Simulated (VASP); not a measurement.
Input of a VASP 6.6.1 run:

INCAR

```
ALGO     = Fast           # electronic algorithm
EDIFF    = 1E-7           # SCF threshold, eV
ENCUT    = 520            # plane-wave cutoff, eV
GGA      = PS             # functional
ISIF     = 2              # what is computed and relaxed
ISMEAR   = 0              # smearing method
LASPH    = True           # aspherical terms in the spheres
LCHARG   = False          # write CHGCAR
LREAL    = False          # projectors in reciprocal space
LWAVE    = False          # write WAVECAR
NBANDS   = 26             # bands
NELM     = 80             # most SCF steps
PREC     = Accurate       # precision mode
SIGMA    = 0.1            # smearing width, eV
```

File KPOINTS:

```
k-points
0
Gamma
  12 12 12
```

POSCAR

```
FeCo3
1.0
    3.5357026200      0.0000000000      0.0000000000
    0.0000000000      3.5357026200      0.0000000000
    0.0000000000      0.0000000000      3.5357026200
Fe Co
1 3
Direct
    0.0000000000      0.0000000000      0.0000000000
    0.5000000000      0.5000000000      0.0000000000
    0.5000000000      0.0000000000      0.5000000000
    0.0000000000      0.5000000000      0.5000000000
```

Potentials or basis: VASP PAW PBE potentials, release 64 (Fe, Co).

The run is started by

```console
$ cat potpaw_PBE.64/Fe/POTCAR potpaw_PBE.64/Co/POTCAR > POTCAR
$ mpirun -np 1 vasp_std > vasp.out
```

Problem. What does it give for the pressure?

Solution. -26.0 GPa.

Problem. What does it give for the band gap on the k mesh?

Solution. Zero (an odd number of electrons rules out a gap without spin polarisation).

Caveat: the cell stands under tension; the PAW data sets were made with another functional, which shifts forces and pressure a little; the run has no spin polarisation. Spin polarisation is off, so any magnetic state and its effect on volume and gap are missing.

Timing: the PBEsol single point behind this (4 atoms in its input) needed 53 s on one MPI rank of Intel Xeon 6975P-C (Granite Rapids). The host was shared with other jobs.
